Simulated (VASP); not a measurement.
# SnSO in VASP: further runs, part 2 of 2

VASP 6.6.1.

## Step 3: Single point, PBE (strain -2.5%)

INCAR

```
SYSTEM = SnSO
ALGO     = Normal         ! electronic algorithm
DIPOL    = 0.5 0.5 0.309
EDIFF    = 1E-7           ! SCF threshold, eV
ENCUT    = 520            ! plane-wave cutoff, eV
GGA      = PE             ! functional
IDIPOL   = 3            
ISIF     = 2              ! what is computed and relaxed
ISMEAR   = -1             ! smearing method
LASPH    = .TRUE.         ! aspherical terms in the spheres
LCHARG   = .FALSE.        ! write CHGCAR
LDIPOL   = .TRUE.       
LREAL    = .FALSE.        ! projectors in reciprocal space
LWAVE    = .FALSE.        ! write WAVECAR
NBANDS   = 20             ! bands
NELM     = 60             ! most SCF steps
PREC     = Accurate       ! precision mode
SIGMA    = 0.02           ! smearing width, eV
```

KPOINTS

```
k-points
0
G
  12 12 1
  0 0 0
```

POSCAR

```
SnSO
1.0
    3.3415880801      0.0000000000      0.0000000000
   -1.6707940400      2.8939001663      0.0000000000
    0.0000000000      0.0000000000     29.1107887816
Sn O S
1 1 1
Direct
    0.0000000000      0.0000000000      0.3159691624
    0.3333333333      0.6666666667      0.3489072355
    0.6666666667      0.3333333333      0.2626147877
```

Potentials or basis: VASP PAW PBE potentials, release 64 (Sn_d, O, S).

On the command line:

```sh
> cat potpaw_PBE.64/Sn_d/POTCAR potpaw_PBE.64/O/POTCAR potpaw_PBE.64/S/POTCAR > POTCAR
> mpirun -np 1 vasp_std > vasp.out
```

OUTCAR:

```text
SYSTEM = SnSO
   EDIFF = 1E-7
   ENCUT = 520
   GGA = PE
   ISIF = 2
   ISMEAR = -1
   LASPH = .TRUE.
   LREAL = .FALSE.
   NELM = 60
   PREC = Accurate

 ion  position               nearest neighbor table
   1  0.000  0.000  0.316-   2 2.15   2 2.15   2 2.15   3 2.48   3 2.48   3 2.48
   2  0.333  0.667  0.349-   1 2.15   1 2.15   1 2.15
   3  0.667  0.333  0.263-   1 2.48   1 2.48   1 2.48

  LATTYP: Found a hexagonal cell.
 ALAT       =     3.3415880801
 C/A-ratio  =     8.7116628632

[... 629 lines left out ...]
  Direction    XX          YY          ZZ          XY          YZ          ZX
  --------------------------------------------------------------------------------------
  -------------------------------------------------------------------------------------
  Total        3.4985122      3.4985122      1.0359256      0.0000000      0.0000000     -0.0000000
  in kB       19.9114800     19.9114800      5.8958810      0.0000000      0.0000000     -0.0000000
  external PRESSURE =      15.2396137 kB  Pullay stress =       0.0000000 kB

 VOLUME and BASIS-vectors are now :
 -----------------------------------------------------------------------------
  energy-cutoff  :      520.00
  volume of cell :      281.51
      direct lattice vectors                 reciprocal lattice vectors
     3.341588080  0.000000000  0.000000000     0.299258908  0.172777211  0.000000000
    -1.670794040  2.893900166  0.000000000     0.000000000  0.345554422  0.000000000
     0.000000000  0.000000000 29.110788782     0.000000000  0.000000000  0.034351525

 POSITION                                       TOTAL-FORCE (eV/Angst)
 -----------------------------------------------------------------------------------
      0.00000      0.00000      9.19811        -0.000000      0.000000     -0.103306
     -0.00000      1.92927     10.15696         0.000000     -0.000000      0.491930
      1.67079      0.96463      7.64492        -0.000000      0.000000     -0.388624
 -----------------------------------------------------------------------------------
    total drift:                               -0.000000      0.000000     -0.000642

  FREE ENERGIE OF THE ION-ELECTRON SYSTEM (eV)
  ---------------------------------------------------
  free  energy   TOTEN  =       -15.0931788330 eV

  energy  without entropy=      -15.0931788324  energy(sigma->0) =      -15.09317883

 vacuum level on the upper side and lower side of the slab         2.230         2.147
```

It took 2.1 min on 1 thread of Intel Xeon 6975P-C (Granite Rapids), shared host; peak memory 0.46 GiB.

Results:

* Free energy: -15.0932 eV
* Largest force: 0.492 eV/Å
* Band gap on the k mesh: 0.68 eV

Forces in eV/Å, atoms in the order of the input:
```
Sn   0.000  0.000 -0.103
O    0.000  0.000  0.492
S    0.000  0.000 -0.389
```

Caveat: the cell differs from its parent crystal (strain -2.5%); semilocal functionals underestimate gaps, and a narrow one can read as zero; spin-orbit coupling is left out, which moves the levels of the heavy elements.

## Step 4: Single point, PBE

This run uses another cell than the first one.

INCAR

```
ALGO = Normal
DIPOL = 0.5 0.5 0.309
EDIFF = 1E-6
ENCUT = 520
GGA = PE
IDIPOL = 3
ISIF = 2
ISMEAR = -1
LASPH = True
LCHARG = False
LDIPOL = True
LREAL = False
LWAVE = False
NBANDS = 20
NELM = 60
PREC = Accurate
SIGMA = 0.02
```

KPOINTS

```
k-points
0
Gamma
  12 12 1
```

POSCAR

```
SnSO
1.0
    3.4272698257      0.0000000000      0.0000000000
   -1.7136349129      2.9681027347      0.0000000000
    0.0000000000      0.0000000000     29.1107887816
Sn O S
1 1 1
Direct
    0.0000000000      0.0000000000      0.3160355339
    0.3333333333      0.6666666667      0.3476726431
    0.6666666667      0.3333333333      0.2637830086
```

On the command line:

```sh
> cat potpaw_PBE.64/Sn_d/POTCAR potpaw_PBE.64/O/POTCAR potpaw_PBE.64/S/POTCAR > POTCAR
> mpirun -np 1 vasp_std > vasp.out
```

Wall time 2 min (1 thread of Intel Xeon 6975P-C (Granite Rapids), shared host); peak memory 0.46 GiB.

Results (log left out):

```
Free energy            : -15.1886 eV
Largest force          : 0.427 eV/Å
Band gap on the k mesh : 0.88 eV
```

Forces in eV/Å, atoms in the order of the input:
```
Sn   0.000  0.000 -0.066
O    0.000  0.000  0.427
S    0.000  0.000 -0.360
```

Levels at points of the mesh, in eV from the valence-band top:
```csv
k point,band 9,band 10,band 11,band 12,band 13,band 14,band 15,band 16,band 17,band 18
"(0.00, 0.00, 0.00)",-2.83,-2.83,-1.77,0.00,0.00,0.88,4.76,5.86,6.02,6.35
"(0.50, 0.00, 0.00)",-5.22,-3.92,-2.56,-1.26,-0.71,1.91,4.96,6.79,7.25,8.24
```

Caveat: spin-orbit coupling is left out, which moves the levels of the heavy elements.

## Step 5: Single point, PBE (strain +0.5%)

INCAR

```
PREC = Accurate
ENCUT = 520
EDIFF = 1E-6
ISMEAR = -1
SIGMA = 0.02
LREAL = F
LASPH = T
NELM = 100
ALGO = Normal
ISIF = 2
LWAVE = F
LCHARG = F
LDIPOL = T
IDIPOL = 3
DIPOL = 0.5 0.5 0.309
GGA = PE
NBANDS = 20
```

KPOINTS

```
Automatic mesh
0
Gamma
  12 12 1
```

POSCAR

```
SnSO
1.0
    3.4444061748      0.0000000000      0.0000000000
   -1.7222030874      2.9829432484      0.0000000000
    0.0000000000      0.0000000000     29.1107887816
Sn O S
1 1 1
Direct
    0.0000000000      0.0000000000      0.3160443340
    0.3333333333      0.6666666667      0.3474248280
    0.6666666667      0.3333333333      0.2640220236
```

On the command line:

```sh
> cat potpaw_PBE.64/Sn_d/POTCAR potpaw_PBE.64/O/POTCAR potpaw_PBE.64/S/POTCAR > POTCAR
> mpirun -np 1 vasp_std > vasp.out
```

Wall time 2.3 min (1 thread of Intel Xeon 6975P-C (Granite Rapids), shared host); peak memory 0.48 GiB.

The run converged. Its results:

```yaml
Free_energy: -15.1955 eV
Largest_force: 0.412 eV/Å
Band_gap_on_the_k_mesh: 0.92 eV
```

Forces in eV/Å, atoms in the order of the input:
```
Sn   0.000  0.000 -0.056
O    0.000  0.000  0.412
S    0.000  0.000 -0.356
```

Levels at points of the mesh, in eV from the valence-band top:
| k point | band 10 | band 11 | band 12 | band 13 | band 14 | band 15 | band 16 | band 17 |
| --- | --- | --- | --- | --- | --- | --- | --- | --- |
| (0.00, 0.00, 0.00) | -2.75 | -1.68 | 0.00 | 0.00 | 0.92 | 4.73 | 5.92 | 6.08 |
| (0.50, 0.00, 0.00) | -3.85 | -2.45 | -1.18 | -0.68 | 1.95 | 4.99 | 6.83 | 7.34 |

Caveat: the cell differs from its parent crystal (strain +0.5%); spin-orbit coupling is left out, which moves the levels of the heavy elements.

## Step 6: The runs side by side

```csv
cell,gap on the mesh (eV),largest force (eV/Å)
"a = 3.290, b = 3.290, c = 29.111 Å, angles 90.0, 90.0, 120.0°, 3 atoms, atomic positions A",0.55,0.53
"a = 3.342, b = 3.342, c = 29.111 Å, angles 90.0, 90.0, 120.0°, 3 atoms, atomic positions B",0.68,0.49
"a = 3.427, b = 3.427, c = 29.111 Å, angles 90.0, 90.0, 120.0°, 3 atoms, atomic positions C",0.88,0.43
"a = 3.444, b = 3.444, c = 29.111 Å, angles 90.0, 90.0, 120.0°, 3 atoms, atomic positions D",0.92,0.41
```

Alike in all rows: task single point; level PBE; potentials or basis VASP PAW PBE potentials, release 64 (Sn_d, O, S); no spin polarisation; k mesh 12 × 12 × 1; cutoff (eV) 520; smearing fermi-dirac 0.02 eV.

Caveats: spin-orbit coupling is left out, which moves the levels of the heavy elements; semilocal functionals underestimate gaps, and a narrow one can read as zero (at least some runs).

Total energies depend on the potentials used, so only differences within one code and one set of settings carry meaning.
